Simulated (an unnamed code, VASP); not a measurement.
**Two plane-wave programs on Y2SiO**

INCAR

```
  PREC = Accurate
  ENCUT = 600
  EDIFF = 1E-7
  ISMEAR = 0
  SIGMA = 0.1
  LREAL = F
  LASPH = T
  NELM = 60
  ALGO = Normal
  ISIF = 3
  LWAVE = F
  LCHARG = F
  GGA = PE
  IBRION = 2
  NSW = 90
  EDIFFG = -0.04
```

KPOINTS

```
Automatic mesh
0
Gamma
  6 6 4
```

POSCAR

```
Y2SiO
1.0
    3.7234594300      0.0000000000      0.0000000000
    0.0000000000      3.7234594300      0.0000000000
    0.0000000000      0.0000000000      5.5077423600
Y Si O
2 1 1
Direct
    0.0000000000      0.5000000000      0.2627377800
    0.5000000000      0.0000000000      0.7372622200
    0.0000000000      0.0000000000      0.0000000000
    0.5000000000      0.5000000000      0.5000000000
```

Input for the unnamed code:

```yaml
crystal:
  lattice:
    - [3.72345943, 0.0, 0.0]
    - [0.0, 3.72345943, 0.0]
    - [0.0, 0.0, 5.50774236]
  atoms:
    - { symbol: "Y", position: [0.0, 0.5, 0.26273778] }
    - { symbol: "Y", position: [0.5, 0.0, 0.73726222] }
    - { symbol: Si, position: [0.0, 0.0, 0.0] }
    - { symbol: O, position: [0.5, 0.5, 0.5] }
basis:
  ecutwfc: 420
kpoints:
  mp_grid: { grid: [6, 6, 4] }
hamiltonian:
  xc: pbe
scf:
  occupations: { method: gaussian, width: 0.1 }
  lower_state_search: "off"
output:
  forces: true
  stress: true
  eigenvalues: true
relax:
  adjacent_minimum: "off"
  f_tol: 0.04
  max_steps: 70
  cell: { stress_tol: 0.4 }
```

Alike in both runs: task relaxation of cell and atoms; functional PBE; k mesh 6 × 6 × 4; occupations gaussian, width 0.1 eV; no spin polarisation.

|  | VASP | unnamed code |
| --- | --- | --- |
| version | VASP 6.6.1 | unnamed code |
| potentials or method | VASP PAW PBE potentials, release 64 (Y_sv, Si, O) | scalar-relativistic, plane waves, PAW |
| plane-wave cutoff (eV) | 600 | 420 |
| valence electrons in the cell | 32 | 32 |

The unnamed code gave:

- gap on the k mesh at the Fermi level, each at its own relaxed structure (eV): none
- relaxed volume (Å³/atom): 20.87
- relaxed length of the cell vector where the two differ most in proportion (Å): 4.644

Estimate VASP's values.

gap on the k mesh at the Fermi level, each at its own relaxed structure (eV): none; relaxed volume (Å³/atom): 20.75; relaxed length of the cell vector where the two differ most in proportion (Å): 4.628.

A gap of «none» marks a metal or a gap that the smearing closes.

Cost of the runs:

|  | unnamed code | VASP |
| --- | --- | --- |
| wall time | 130 s | not given |
| run on | 1 thread | 1 core |
| processor | AMD EPYC (Zen 3) | Intel Xeon Platinum 8375C (Ice Lake) |
| launch command | `dft run input.yaml --threads 1 --pin off --max-ram 2560MiB --backend cpu --events-out ev --progress --plain --runs-dir out` | `mpirun -np 1 vasp_std > vasp.out` |

Each run was timed once on a shared host, so it is rough. The unnamed code's time covers its whole relaxation, of 16 steps. The unnamed code was a development build.
